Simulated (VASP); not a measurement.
# LaFeGe (P-6m2) in VASP: further runs

The runs below take LaFeGe through single point, with PBE.

All numbers are computed with VASP 6.6.1; they aren't measurements. Logs are shortened: lines on timing, memory, paths and dates and some standing lists are left out, and cuts for length are marked.

**1. The cell of the first run**

The structure is hexagonal, space group P-6m2 (No. 187). The conventional cell has a = 4.232 Å, b = 4.232 Å, c = 4.286 Å, α = 90.00°, β = 90.00°, γ = 120.00°. La (site symmetry -6m2) has 6 Ge at 3.25 Å and 6 Fe at 3.25 Å and 8 La at 4.23 to 4.29 Å within 4.3 Å. Within 3.3 Å of Ge (site symmetry -6m2) lie 3 Fe at 2.44 Å and 6 La at 3.25 Å. Fe (site symmetry -6m2) has 3 Ge at 2.44 Å and 6 La at 3.25 Å within 3.3 Å.

**2. Single point, PBE**

The input, INCAR:

```
ALGO = Fast
EDIFF = 1E-6
ENCUT = 520
GGA = PE
ISIF = 2
ISMEAR = -1
LASPH = True
LCHARG = True
LELF = True
LREAL = False
LVHAR = True
LWAVE = False
NBANDS = 24
NELM = 60
PREC = Accurate
SIGMA = 0.05
```

The input, KPOINTS:

```
k-points
0
Gamma
  7 7 6
```

The input, POSCAR:

```
LaFeGe
1.0
    4.2318077991      0.0000000000      0.0000000000
   -2.1159038996      3.6648530580      0.0000000000
    0.0000000000      0.0000000000      4.2857840000
La Ge Fe
1 1 1
Direct
    0.0000000000      0.0000000000      0.0000000000
    0.6666666667      0.3333333333      0.5000000000
    0.3333333333      0.6666666667      0.5000000000
```

Potentials or basis: VASP PAW PBE potentials, release 64 (La, Ge_d, Fe).

Launch:

```console
> cat potpaw_PBE.64/La/POTCAR potpaw_PBE.64/Ge_d/POTCAR potpaw_PBE.64/Fe/POTCAR > POTCAR
> mpirun -np 1 vasp_std > vasp.out
```

OUTCAR:

```text
EDIFF = 1E-6
   ENCUT = 520
   GGA = PE
   ISIF = 2
   ISMEAR = -1
   LASPH = True
   LREAL = False
   NELM = 60
   PREC = Accurate

 ion  position               nearest neighbor table
   1  0.000  0.000  0.000-   2 3.25   3 3.25   2 3.25   3 3.25   2 3.25   2 3.25   3 3.25   3 3.25
                             2 3.25   2 3.25   3 3.25   3 3.25
   2  0.667  0.333  0.500-   3 2.44   3 2.44   3 2.44   1 3.25   1 3.25   1 3.25   1 3.25   1 3.25
                             1 3.25
   3  0.333  0.667  0.500-   2 2.44   2 2.44   2 2.44   1 3.25   1 3.25   1 3.25   1 3.25   1 3.25
                             1 3.25

  LATTYP: Found a hexagonal cell.
 ALAT       =     4.2318077991
 C/A-ratio  =     1.0127548801

  Lattice vectors:

 A1 = (   4.2318077991,   0.0000000000,   0.0000000000)
 A2 = (  -2.1159038996,   3.6648530580,   0.0000000000)
 A3 = (   0.0000000000,   0.0000000000,   4.2857840000)

Analysis of symmetry for initial positions (statically):
=====================================================================
 Subroutine PRICEL returns:
 Original cell was already a primitive cell.

 Routine SETGRP: Setting up the symmetry group for a
 hexagonal supercell.

 Subroutine GETGRP returns: Found 12 space group operations
 (whereof 12 operations were pure point group operations)
 out of a pool of 24 trial point group operations.

The static configuration has the point symmetry D_3h.

Analysis of symmetry for dynamics (positions and initial velocities):
=====================================================================
 Subroutine PRICEL returns:
 Original cell was already a primitive cell.

 Routine SETGRP: Setting up the symmetry group for a
 hexagonal supercell.

 Subroutine GETGRP returns: Found 12 space group operations
 (whereof 12 operations were pure point group operations)
 out of a pool of 24 trial point group operations.

The dynamic configuration has the point symmetry D_3h.

 Subroutine INISYM returns: Found 12 space group operations
 (whereof 12 operations are pure point group operations),
 and found     1 'primitive' translations

----------------------------------------------------------------------------------------

                                     Primitive cell

  volume of cell :      66.4680

  direct lattice vectors                    reciprocal lattice vectors
     4.231807799  0.000000000  0.000000000     0.236305628  0.136431118  0.000000000
    -2.115903900  3.664853058  0.000000000     0.000000000  0.272862236  0.000000000
     0.000000000  0.000000000  4.285784000     0.000000000  0.000000000  0.233329538

  length of vectors
     4.231807799  4.231807799  4.285784000     0.272862236  0.272862236  0.233329538

  position of ions in fractional coordinates (direct lattice)
     0.000000000  0.000000000  0.000000000
     0.666666667  0.333333333  0.500000000
     0.333333333  0.666666667  0.500000000

  ion indices of the primitive-cell ions
   primitive index   ion index
                 1           1
                 2           2
                 3           3

----------------------------------------------------------------------------------------

 KPOINTS: k-points

Automatic generation of k-mesh.
 Grid dimensions read from file:
 generate k-points for:    7    7    6

 Generating k-lattice:

  Cartesian coordinates                     Fractional coordinates (reciprocal lattice)
     0.033757947  0.019490160  0.000000000     0.142857143  0.000000000  0.000000000
     0.000000000  0.038980319  0.000000000     0.000000000  0.142857143  0.000000000
     0.000000000  0.000000000  0.038888256     0.000000000  0.000000000  0.166666667

  Length of vectors
     0.038980319  0.038980319  0.038888256

  Shift w.r.t. Gamma in fractional coordinates (k-lattice)
     0.000000000  0.000000000  0.000000000

 Subroutine IBZKPT returns following result:
 ===========================================

 Found     32 irreducible k-points:

 Following reciprocal coordinates:
            Coordinates               Weight
  0.000000  0.000000  0.000000      1.000000
  0.142857 -0.000000  0.000000      6.000000
  0.285714  0.000000  0.000000      6.000000
  0.428571 -0.000000  0.000000      6.000000
  0.142857  0.142857  0.000000      6.000000
  0.285714  0.142857  0.000000     12.000000
[... 16 lines left out ...]
  0.428571  0.142857  0.333333     12.000000
  0.285714  0.285714  0.333333     12.000000
 [... further k-points ...]
   k-points           NKPTS =     32   k-points in BZ     NKDIM =     32   number of bands    NBANDS=     24
   number of dos      NEDOS =    301   number of ions     NIONS =      3
   total plane-waves  NPLWV =  32768
   dimension x,y,z NGX =    32 NGY =   32 NGZ =   32
   dimension x,y,z NGXF=    64 NGYF=   64 NGZF=   64
   ions per type =               1   1   1
   NGX,Y,Z   is equivalent  to a cutoff of  12.57, 12.57, 12.41 a.u.
   NGXF,Y,Z  is equivalent  to a cutoff of  25.14, 25.14, 24.83 a.u.
 SYSTEM =  unknown system
   PREC   = accura    normal or accurate (medium, high low for compatibility)
   ISTART =      0    job   : 0-new  1-cont  2-samecut
   ICHARG =      2    charge: 1-file 2-atom 10-const
   ISPIN  =      1    spin polarized calculation?
   LNONCOLLINEAR =      F non collinear calculations
   LSORBIT =      F    spin-orbit coupling
   LASPH  =      T    aspherical Exc in radial PAW
   ENCUT  =  520.0 eV  38.22 Ry    6.18 a.u.   7.87  7.87  7.97*2*pi/ulx,y,z
   NELM   =     60;   NELMIN=  2; NELMDL= -5     # of ELM steps
   EDIFF  = 0.1E-05   stopping-criterion for ELM
   LREAL  =      F    real-space projection
   EDIFFG = 0.1E-04   stopping-criterion for IOM
   NSW    =      0    number of steps for IOM
   IBRION =     -1    ionic relax: 0-MD 1-quasi-New 2-CG
   NFREE  =      0    steps in history (QN), initial steepest desc. (CG)
   ISIF   =      2    stress and relaxation
   ISYM   =      2    0-nonsym 1-usesym 2-fastsym
   POTIM  = 0.5000    time-step for ionic-motion
   TEBEG  =    0.0;   TEEND  =   0.0 temperature during run
   PSTRESS=    0.0 pullay stress
   NELECT =      33.0000    total number of electrons
   NUPDOWN=      -1.0000    fix difference up-down
   EMIN   =  10.00;   EMAX   =-10.00  energy-range for DOS
   EFERMI =   0.00;   METHOD = LEGACY
   ISMEAR =    -1;   SIGMA  =   0.05  broadening in eV -4-tet -1-fermi 0-gaus
   EFERMI_NEDOS =   21; number of points for ismear=-14 and -15
   IALGO  =     68    algorithm
   IMIX   =      4    mixing-type and parameters
     AMIX     =   0.40;   BMIX     =  1.00
     AMIX_MAG =   1.60;   BMIX_MAG =  1.00
  volume/ion in A,a.u.               =      22.16       149.52
  Fermi-wavevector in a.u.,A,eV,Ry     =   1.296309  2.449669 22.863463  1.680417
  Thomas-Fermi vector in A             =   2.427774
   LORBIT       =      0    0 simple, 1 ext, 2 COOP (PROOUT), +10 PAW based schemes
   GGA     = PE    functional components
   LHFCALC =     F    Hartree Fock is set to
   AEXX    =    0.0000 exact exchange contribution
   IVDW    =     0    specifies the selected vdW correction
   LEPSILON=     F    determine dielectric tensor
   LRPA    =     F    only Hartree local field effects (RPA)
 non-spin polarized calculation
 RMM-DIIS sequential band-by-band and
  energy-cutoff  :      520.00
  volume of cell :       66.47
 maximum number of plane-waves:      1804
 NGX is ok and might be reduce to    32
   NGX = 15   NGY = 15   NGZ = 15

 number of electron      32.9999991 magnetization

 Free energy of the ion-electron system (eV)
  ---------------------------------------------------
  ext. energy  EPLUGINS =         0.00000000
  ---------------------------------------------------
  free energy    TOTEN  =       -18.57606253 eV

  energy without entropy =      -18.54237792  energy(sigma->0) =      -18.55922023

 E-fermi :   6.9483     XC(G=0): -10.6837

 val. band max:        6.8874165938   @ k =   0.1429   0.1429   0.5000
 cond. band min:       6.9703465867   @ k =   0.1429   0.1429   0.0000
 fundamental gap:      0.0829299929
 Fermi energy:         6.9483035915

 k-point     1 :       0.0000    0.0000    0.0000
  band No.  band energies     occupation
      1     -25.4235      2.00000
      2     -16.9083      2.00000
      3     -16.8790      2.00000
      4     -16.8790      2.00000
      5     -16.8233      2.00000
      6     -16.8233      2.00000
[... 16 lines left out ...]
     23       9.4095      0.00000
     24       9.4330      0.00000

 k-point     2 :       0.1429   -0.0000    0.0000
  band No.  band energies     occupation
      1     -25.4172      2.00000
      2     -16.9078      2.00000
      3     -16.8794      2.00000
      4     -16.8791      2.00000
      5     -16.8238      2.00000
      6     -16.8230      2.00000
[... 16 lines left out ...]
     23       9.3990      0.00000
     24       9.4667      0.00000

 k-point     3 :       0.2857    0.0000    0.0000
  band No.  band energies     occupation
      1     -25.4029      2.00000
      2     -16.9068      2.00000
      3     -16.8806      2.00000
      4     -16.8793      2.00000
      5     -16.8247      2.00000
      6     -16.8223      2.00000
[... 16 lines left out ...]
     23       9.4540      0.00000
     24       9.6335      0.00000

 k-point     4 :       0.4286   -0.0000    0.0000
  band No.  band energies     occupation
      1     -25.3914      2.00000
      2     -16.9060      2.00000
      3     -16.8815      2.00000
      4     -16.8795      2.00000
      5     -16.8254      2.00000
      6     -16.8217      2.00000
[... 16 lines left out ...]
     23       9.4648      0.00000
     24       9.4773      0.00000

 k-point     5 :       0.1429    0.1429    0.0000
  band No.  band energies     occupation
      1     -25.4069      2.00000
      2     -16.9071      2.00000
      3     -16.8803      2.00000
      4     -16.8792      2.00000
      5     -16.8243      2.00000
      6     -16.8226      2.00000
[... 451 lines left out ...]
 k-point    22 :       0.2857    0.1429    0.3333
  band No.  band energies     occupation
      1     -25.3834      2.00000
      2     -16.9039      2.00000
      3     -16.8812      2.00000
      4     -16.8797      2.00000
      5     -16.8256      2.00000
      6     -16.8221      2.00000
[... 16 lines left out ...]
     23       9.4572      0.00000
     24       9.5140      0.00000

 k-point    23 :       0.4286    0.1429    0.3333
  band No.  band energies     occupation
      1     -25.3779      2.00000
      2     -16.9034      2.00000
      3     -16.8814      2.00000
      4     -16.8796      2.00000
      5     -16.8261      2.00000
      6     -16.8220      2.00000
[... 16 lines left out ...]
     23       9.4517      0.00000
     24       9.4899      0.00000

 k-point    24 :       0.2857    0.2857    0.3333
  band No.  band energies     occupation
      1     -25.3766      2.00000
      2     -16.9034      2.00000
      3     -16.8816      2.00000
      4     -16.8795      2.00000
      5     -16.8254      2.00000
      6     -16.8228      2.00000
[... 16 lines left out ...]
     23       9.4749      0.00000
     24       9.5117      0.00000

 [... further k-points ...]
[... 5 lines left out ...]
  --------------------------------------------------------------------------------------
  -------------------------------------------------------------------------------------
  Total       -1.9327253     -1.9327253     -1.0456966      0.0000000      0.0000000      0.0000000
  in kB      -46.5873426    -46.5873426    -25.2059750      0.0000000      0.0000000      0.0000000
  external PRESSURE =     -39.4602201 kB  Pullay stress =       0.0000000 kB

 VOLUME and BASIS-vectors are now :
 -----------------------------------------------------------------------------
  energy-cutoff  :      520.00
  volume of cell :       66.47
      direct lattice vectors                 reciprocal lattice vectors
     4.231807799  0.000000000  0.000000000     0.236305628  0.136431118  0.000000000
    -2.115903900  3.664853058  0.000000000     0.000000000  0.272862236  0.000000000
     0.000000000  0.000000000  4.285784000     0.000000000  0.000000000  0.233329538

 POSITION                                       TOTAL-FORCE (eV/Angst)
 -----------------------------------------------------------------------------------
      0.00000      0.00000      0.00000         0.000000     -0.000000      0.000000
      2.11590      1.22162      2.14289         0.000000     -0.000000      0.000000
     -0.00000      2.44324      2.14289        -0.000000      0.000000      0.000000
 -----------------------------------------------------------------------------------
    total drift:                               -0.000002      0.000001      0.000000

  FREE ENERGIE OF THE ION-ELECTRON SYSTEM (eV)
  ---------------------------------------------------
  free  energy   TOTEN  =       -18.5760625350 eV

  energy  without entropy=      -18.5423779165  energy(sigma->0) =      -18.55922023
```

It took 46 s on 1 thread of Intel Xeon 6975P-C (Granite Rapids), shared host; peak memory 0.23 GiB.

Results:

```
Free energy            : -18.5761 eV
Pressure               : -3.9 GPa
Band gap on the k mesh : zero (an odd number of electrons rules out a gap without spin polarisation)
```

Stress tensor (GPa, compression positive):
```
-4.66  0.00  0.00
 0.00 -4.66  0.00
 0.00  0.00 -2.52
```

Caveat: the cell stands under tension; spin-orbit coupling is left out, which moves the levels of the heavy elements; the run has no spin polarisation.

**3. Single point, PBE, collinear spin, ferromagnetic start**

The input, INCAR:

```
ALGO = Normal
EDIFF = 1E-7
ENCUT = 520
GGA = PE
ISIF = 2
ISMEAR = -1
ISPIN = 2
LASPH = True
LCHARG = False
LMAXMIX = 6
LORBIT = 11
LREAL = False
LWAVE = False
MAGMOM = 0 0 0.22
NBANDS = 28
NELM = 150
PREC = Accurate
SIGMA = 0.05
```

KPOINTS is that of step 2.

POSCAR is that of step 2.

Potentials or basis: VASP PAW PBE potentials, release 64 (La, Ge_d, Fe).

Launch:

```console
> cat potpaw_PBE.64/La/POTCAR potpaw_PBE.64/Ge_d/POTCAR potpaw_PBE.64/Fe/POTCAR > POTCAR
> mpirun -np 1 vasp_std > vasp.out
```

It took 72 s on 1 thread of Intel Xeon 6975P-C (Granite Rapids), shared host; peak memory 0.27 GiB.

It converged, with:

```
Free energy                                           : -18.5762 eV
Pressure                                              : -3.9 GPa
Net moment                                            : 0.00 μB per cell
Valence electrons inside the program's atomic spheres : La 8.51; Ge 12.43; Fe 7.14
```

Stress tensor (GPa, compression positive):
```
-4.63  0.00  0.00
 0.00 -4.63  0.00
 0.00  0.00 -2.49
```

Levels at points of the mesh, in eV from the Fermi level:
Spin up:
| k point | band 14 | band 15 | band 16 | band 17 | band 18 | band 19 |
| --- | --- | --- | --- | --- | --- | --- |
| (0.00, 0.00, 0.00) | -0.67 | -0.67 | 0.05 | 0.71 | 0.71 | 0.72 |
| (0.00, 0.00, 0.50) | -0.97 | -0.97 | -0.25 | 1.61 | 1.61 | 1.81 |
Spin down:
```tsv
k point	band 12	band 13	band 14	band 15	band 16	band 17	band 18	band 19	band 20	band 21
(0.00, 0.00, 0.00)	-2.29	-1.85	-0.67	-0.67	0.05	0.71	0.71	0.72	2.12	2.46
(0.00, 0.00, 0.50)	-2.43	-2.43	-0.97	-0.97	-0.25	1.61	1.61	1.81	2.34	2.41
```

Caveat: the cell stands under tension; spin-orbit coupling is left out, which moves the levels of the heavy elements.

**4. Single point, PBE, collinear spin, ferromagnetic start**

The input, INCAR:

```
ALGO = Normal
EDIFF = 1E-6
ENCUT = 600
GGA = PE
GGA_COMPAT = False
ISIF = 2
ISMEAR = -1
ISPIN = 2
LASPH = True
LCHARG = False
LMAXMIX = 6
LORBIT = 11
LREAL = False
LWAVE = False
MAGMOM = 0 0 6
NBANDS = 32
NELM = 200
NUPDOWN = 6.0
PREC = Accurate
SIGMA = 0.05
```

The input, KPOINTS:

```
k-points
0
Gamma
  6 6 5
```

POSCAR is that of step 3.

Potentials or basis: VASP PAW PBE potentials, release 64 (La, Ge_d, Fe_sv).

Launch:

```console
> cat potpaw_PBE.64/La/POTCAR potpaw_PBE.64/Ge_d/POTCAR potpaw_PBE.64/Fe_sv/POTCAR > POTCAR
> mpirun -np 1 vasp_std > vasp.out
```

It took 2.7 min on 1 thread of Intel Xeon Platinum 8488C (Sapphire Rapids), shared host; peak memory 0.31 GiB.

It converged, with:

* Free energy: -16.4910 eV
* Pressure: 7.2 GPa
* Net moment: 6.00 μB per cell
* Site moments: La +0.71; Ge +0.24; Fe +3.21 μB
* Valence electrons inside the program's atomic spheres: La 8.64; Ge 12.47; Fe 13.62

Stress tensor (GPa, compression positive):
```
7.29 0.00 0.00
0.00 7.29 0.00
0.00 0.00 7.12
```

Caveat: the cell stands under pressure; spin-orbit coupling is left out, which moves the levels of the heavy elements; the total moment is fixed, so each spin has its own Fermi level and the state may be an excited one.

**5. The runs side by side**

| potentials or basis | spin | fixed moment (μB) | k mesh | cutoff (eV) | gap on the mesh (eV) | pressure (GPa) | moment (μB) |
| --- | --- | --- | --- | --- | --- | --- | --- |
| VASP PAW PBE potentials, release 64 (La, Ge_d, Fe) | off | - | 7 × 7 × 6 | 520 | none | -3.9 | - |
| VASP PAW PBE potentials, release 64 (La, Ge_d, Fe) | collinear, ferromagnetic start | - | 7 × 7 × 6 | 520 | none | -3.9 | 0.00 |
| VASP PAW PBE potentials, release 64 (La, Ge_d, Fe_sv) | collinear, ferromagnetic start | 6.0 | 6 × 6 × 5 | 600 | - | 7.2 | 6.00 |

Alike in all rows: task single point; level PBE; cell as given; smearing fermi-dirac 0.05 eV.

Caveats: spin-orbit coupling is left out, which moves the levels of the heavy elements; the cell stands under tension (at least some runs); the cell stands under pressure (at least some runs); the total moment is fixed, so each spin has its own Fermi level and the state may be an excited one (at least some runs).

Total energies depend on the potentials used, so only differences within one code and one set of settings carry meaning.

The gap in the log of VASP goes by the Fermi energy; the results here count the filled bands.